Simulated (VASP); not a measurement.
# Ti2BN in VASP: a series of runs

The runs below take Ti2BN through single point, with PBE.

Everything below comes from runs of VASP 6.6.1. Logs are shortened: lines on timing, memory, paths and dates and some standing lists are left out, and cuts for length are marked.

### Step 1. The cell of the first run

The structure is hexagonal, space group P6/mmm (No. 191). The conventional cell has a = 3.068 Å, b = 3.068 Å, c = 5.941 Å, α = 90.00°, β = 90.00°, γ = 120.00°. Ti (site symmetry 6mm) has 1 B at 1.45 Å and 1 N at 1.52 Å within 1.9 Å. B (site symmetry 6/mmm) has 2 Ti at 1.45 Å within 1.9 Å. Within 2.0 Å of N (site symmetry 6/mmm) lie 2 Ti at 1.52 Å.

### Step 2. Single point, PBE (volume scaled by 1.06)

Contents of INCAR:

```
PREC     = Accurate       # precision mode
ENCUT    = 520            # plane-wave cutoff, eV
EDIFF    = 1E-7           # SCF threshold, eV
ISMEAR   = -1             # smearing method
SIGMA    = 0.05           # smearing width, eV
LREAL    = False          # projectors in reciprocal space
LASPH    = True           # aspherical terms in the spheres
NELM     = 80             # most SCF steps
ALGO     = Normal         # electronic algorithm
ISIF     = 2              # what is computed and relaxed
LWAVE    = False          # write WAVECAR
LCHARG   = False          # write CHGCAR
GGA      = PE             # functional
NBANDS   = 24             # bands
```

Contents of KPOINTS:

```
regular mesh
0
Gamma
  10 10 5
```

Contents of POSCAR:

```
Ti2BN
1.0
    3.0684749912      0.0000000000      0.0000000000
   -1.5342374956      2.6573772973      0.0000000000
    0.0000000000      0.0000000000      5.9406155091
Ti B N
2 1 1
Direct
    0.0000000000      0.0000000000      0.2565625700
    0.0000000000      0.0000000000      0.7434374300
    0.0000000000      0.0000000000      0.5000000000
    0.0000000000      0.0000000000      0.0000000000
```

Potentials or basis: VASP PAW PBE potentials, release 64 (Ti_sv, B, N).

Run with:

```
$ cat potpaw_PBE.64/Ti_sv/POTCAR potpaw_PBE.64/B/POTCAR potpaw_PBE.64/N/POTCAR > POTCAR
$ mpirun -np 1 vasp_std > vasp.out
```

OUTCAR:

```text
PREC = Accurate
   ENCUT = 520
   EDIFF = 1E-7
   ISMEAR = -1
   LREAL = False
   LASPH = True
   NELM = 80
   ISIF = 2
   GGA = PE

 ion  position               nearest neighbor table
   1  0.000  0.000  0.257-   3 1.45   4 1.52   2 2.89
   2  0.000  0.000  0.743-   3 1.45   4 1.52   1 2.89
   3  0.000  0.000  0.500-   1 1.45   2 1.45
   4  0.000  0.000  0.000-   1 1.52   2 1.52

  LATTYP: Found a hexagonal cell.
 ALAT       =     3.0684749912
 C/A-ratio  =     1.9360156189

  Lattice vectors:

 A1 = (   3.0684749912,   0.0000000000,   0.0000000000)
 A2 = (  -1.5342374956,   2.6573772973,   0.0000000000)
 A3 = (   0.0000000000,   0.0000000000,   5.9406155091)

Analysis of symmetry for initial positions (statically):
=====================================================================
 Subroutine PRICEL returns:
 Original cell was already a primitive cell.

 Routine SETGRP: Setting up the symmetry group for a
 hexagonal supercell.

 Subroutine GETGRP returns: Found 24 space group operations
 (whereof 24 operations were pure point group operations)
 out of a pool of 24 trial point group operations.

The static configuration has the point symmetry D_6h.

Analysis of symmetry for dynamics (positions and initial velocities):
=====================================================================
 Subroutine PRICEL returns:
 Original cell was already a primitive cell.

 Routine SETGRP: Setting up the symmetry group for a
 hexagonal supercell.

 Subroutine GETGRP returns: Found 24 space group operations
 (whereof 24 operations were pure point group operations)
 out of a pool of 24 trial point group operations.

The dynamic configuration has the point symmetry D_6h.

 Subroutine INISYM returns: Found 24 space group operations
 (whereof 24 operations are pure point group operations),
 and found     1 'primitive' translations

----------------------------------------------------------------------------------------

                                     Primitive cell

  volume of cell :      48.4403

  direct lattice vectors                    reciprocal lattice vectors
     3.068474991  0.000000000  0.000000000     0.325894786  0.188155442  0.000000000
[... 79 lines left out ...]
   NGXF,Y,Z  is equivalent  to a cutoff of  26.01, 26.01, 26.87 a.u.
 SYSTEM =  unknown system
   PREC   = accura    normal or accurate (medium, high low for compatibility)
   ISTART =      0    job   : 0-new  1-cont  2-samecut
   ICHARG =      2    charge: 1-file 2-atom 10-const
   ISPIN  =      1    spin polarized calculation?
   LNONCOLLINEAR =      F non collinear calculations
   LSORBIT =      F    spin-orbit coupling
   LASPH  =      T    aspherical Exc in radial PAW
   ENCUT  =  520.0 eV  38.22 Ry    6.18 a.u.   5.71  5.71 11.05*2*pi/ulx,y,z
   NELM   =     80;   NELMIN=  2; NELMDL= -5     # of ELM steps
   EDIFF  = 0.1E-06   stopping-criterion for ELM
   LREAL  =      F    real-space projection
   EDIFFG = 0.1E-05   stopping-criterion for IOM
   NSW    =      0    number of steps for IOM
   IBRION =     -1    ionic relax: 0-MD 1-quasi-New 2-CG
   NFREE  =      0    steps in history (QN), initial steepest desc. (CG)
   ISIF   =      2    stress and relaxation
   ISYM   =      2    0-nonsym 1-usesym 2-fastsym
   POTIM  = 0.5000    time-step for ionic-motion
   TEBEG  =    0.0;   TEEND  =   0.0 temperature during run
   PSTRESS=    0.0 pullay stress
   NELECT =      32.0000    total number of electrons
   NUPDOWN=      -1.0000    fix difference up-down
   EMIN   =  10.00;   EMAX   =-10.00  energy-range for DOS
   EFERMI =   0.00;   METHOD = LEGACY
   ISMEAR =    -1;   SIGMA  =   0.05  broadening in eV -4-tet -1-fermi 0-gaus
   EFERMI_NEDOS =   21; number of points for ismear=-14 and -15
   IALGO  =     38    algorithm
   IMIX   =      4    mixing-type and parameters
     AMIX     =   0.40;   BMIX     =  1.00
     AMIX_MAG =   1.60;   BMIX_MAG =  1.00
  volume/ion in A,a.u.               =      12.11        81.72
  Fermi-wavevector in a.u.,A,eV,Ry     =   1.425791  2.694354 27.658995  2.032879
  Thomas-Fermi vector in A             =   2.546137
   LORBIT       =      0    0 simple, 1 ext, 2 COOP (PROOUT), +10 PAW based schemes
   GGA     = PE    functional components
   LHFCALC =     F    Hartree Fock is set to
   AEXX    =    0.0000 exact exchange contribution
   IVDW    =     0    specifies the selected vdW correction
   LEPSILON=     F    determine dielectric tensor
   LRPA    =     F    only Hartree local field effects (RPA)
 non-spin polarized calculation
  energy-cutoff  :      520.00
  volume of cell :       48.44
 maximum number of plane-waves:      1319
 NGX is ok and might be reduce to    24
   NGX = 11   NGY = 11   NGZ = 23

 number of electron      31.9999996 magnetization

 Free energy of the ion-electron system (eV)
  ---------------------------------------------------
  ext. energy  EPLUGINS =         0.00000000
  ---------------------------------------------------
  free energy    TOTEN  =       -13.78540329 eV

  energy without entropy =      -13.76837770  energy(sigma->0) =      -13.77689049

 E-fermi :   7.2440     XC(G=0): -11.2101

 val. band max:        7.2332268050   @ k =   0.2000   0.1000   0.2000
 cond. band min:       7.2576068824   @ k =   0.3000   0.1000   0.2000
 fundamental gap:      0.0243800774
 Fermi energy:         7.2440007503

 k-point     1 :       0.0000    0.0000    0.0000
  band No.  band energies     occupation
      1     -49.4083      2.00000
      2     -49.3899      2.00000
      3     -27.4405      2.00000
      4     -27.2877      2.00000
      5     -25.2539      2.00000
      6     -25.2539      2.00000
[... 637 lines left out ...]
     23      11.6445      0.00000
     24      13.7642      0.00000

 [... further k-points ...]
[... 5 lines left out ...]
  --------------------------------------------------------------------------------------
  -------------------------------------------------------------------------------------
  Total        2.9238842      2.9238842     81.6789232      0.0000000     -0.0000000     -0.0000000
  in kB       96.7082434     96.7082437   2701.5520091      0.0000000     -0.0000000     -0.0000000
  external PRESSURE =     964.9894987 kB  Pullay stress =       0.0000000 kB

 VOLUME and BASIS-vectors are now :
 -----------------------------------------------------------------------------
  energy-cutoff  :      520.00
  volume of cell :       48.44
      direct lattice vectors                 reciprocal lattice vectors
     3.068474991  0.000000000  0.000000000     0.325894786  0.188155442  0.000000000
    -1.534237496  2.657377297  0.000000000     0.000000000  0.376310884  0.000000000
     0.000000000  0.000000000  5.940615509     0.000000000  0.000000000  0.168332726

 POSITION                                       TOTAL-FORCE (eV/Angst)
 -----------------------------------------------------------------------------------
      0.00000      0.00000      1.52414        -0.000000     -0.000000     -5.118940
      0.00000      0.00000      4.41648        -0.000000      0.000000      5.118940
      0.00000      0.00000      2.97031         0.000000      0.000000      0.000000
      0.00000      0.00000      0.00000         0.000000      0.000000      0.000000
 -----------------------------------------------------------------------------------
    total drift:                                0.000000      0.000000      0.000000

  FREE ENERGIE OF THE ION-ELECTRON SYSTEM (eV)
  ---------------------------------------------------
  free  energy   TOTEN  =       -13.7854032910 eV

  energy  without entropy=      -13.7683776981  energy(sigma->0) =      -13.77689049
```

Wall time 49 s (1 thread of Intel Xeon 6975P-C, shared host); peak memory 0.2 GiB.

What came out:

* Free energy: -13.7854 eV
* Pressure: 96.5 GPa
* Largest force: 5.119 eV/Å
* Band gap on the k mesh: zero (band 16 reaches 8.24 eV, above the bottom of band 17 at 6.83 eV)

Forces in eV/Å, atoms in the order of the input:
```
Ti   0.000  0.000 -5.119
Ti   0.000  0.000  5.119
B    0.000  0.000  0.000
N    0.000  0.000  0.000
```

Stress tensor (GPa, compression positive):
```
  9.67   0.00   0.00
  0.00   9.67   0.00
  0.00   0.00 270.16
```

Caveat: forces of over 1 eV/Å act on the atoms, so gaps and moduli don't describe the material at rest.

### Step 3. Single point, PBE (atoms moved at random)

Contents of INCAR:

```
ALGO = Normal
EDIFF = 1E-7
ENCUT = 520
GGA = PE
ISIF = 2
ISMEAR = -1
LASPH = T
LCHARG = F
LREAL = F
LWAVE = F
NBANDS = 24
NELM = 80
PREC = Accurate
SIGMA = 0.05
```

Contents of KPOINTS:

```
k-points
0
Gamma
  10 10 5
```

Contents of POSCAR:

```
Ti2BN
1.0
    3.0094511600      0.0000000000      0.0000000000
   -1.5047255800      2.6062611600      0.0000000000
    0.0000000000      0.0000000000      5.8263444500
Ti B N
2 1 1
Direct
   -0.0007230000      0.0018320000      0.2610690000
   -0.0100420000      0.0035430000      0.7402180000
    0.0046550000      0.0054610000      0.5060960000
   -0.0112490000      0.0037280000     -0.0034550000
```

Potentials or basis: VASP PAW PBE potentials, release 64 (Ti_sv, B, N).

Run with:

```
$ cat potpaw_PBE.64/Ti_sv/POTCAR potpaw_PBE.64/B/POTCAR potpaw_PBE.64/N/POTCAR > POTCAR
$ mpirun -np 1 vasp_std > vasp.out
```

Wall time 3.9 min (1 thread of Intel Xeon 6975P-C, shared host); peak memory 0.37 GiB.

The run converged. Its results:

```yaml
Free_energy: -11.6548 eV
Pressure: 113.4 GPa
Largest_force: 8.205 eV/Å
Band_gap_on_the_k_mesh: zero (band 16 reaches 8.72 eV, above the bottom of band 17 at 7.39 eV)
```

Forces on the atoms (eV/Å):
```
Ti   0.407 -0.182 -7.647
Ti  -0.880 -0.003  8.158
B    0.824  0.186 -2.697
N   -0.351 -0.001  2.186
```

Stress tensor (GPa, compression positive):
```
 13.82   0.00  -2.06
  0.00  13.73   0.20
 -2.06   0.20 312.59
```

Levels at points of the mesh, in eV from the Fermi level:
| k point | band 14 | band 15 | band 16 | band 17 | band 18 | band 19 |
| --- | --- | --- | --- | --- | --- | --- |
| (0.00, 0.00, 0.00) | -2.98 | -2.24 | 0.83 | 0.84 | 0.96 | 0.96 |
| (0.50, 0.00, 0.00) | -2.49 | -1.15 | -0.68 | -0.03 | 0.48 | 1.67 |
| (0.00, 0.50, 0.00) | -2.49 | -1.14 | -0.69 | -0.01 | 0.47 | 1.67 |
| (0.50, 0.50, 0.00) | -2.49 | -1.15 | -0.67 | -0.03 | 0.48 | 1.67 |

Caveat: the cell differs from its parent crystal (atoms moved at random); forces of over 1 eV/Å act on the atoms, so gaps and moduli don't describe the material at rest.
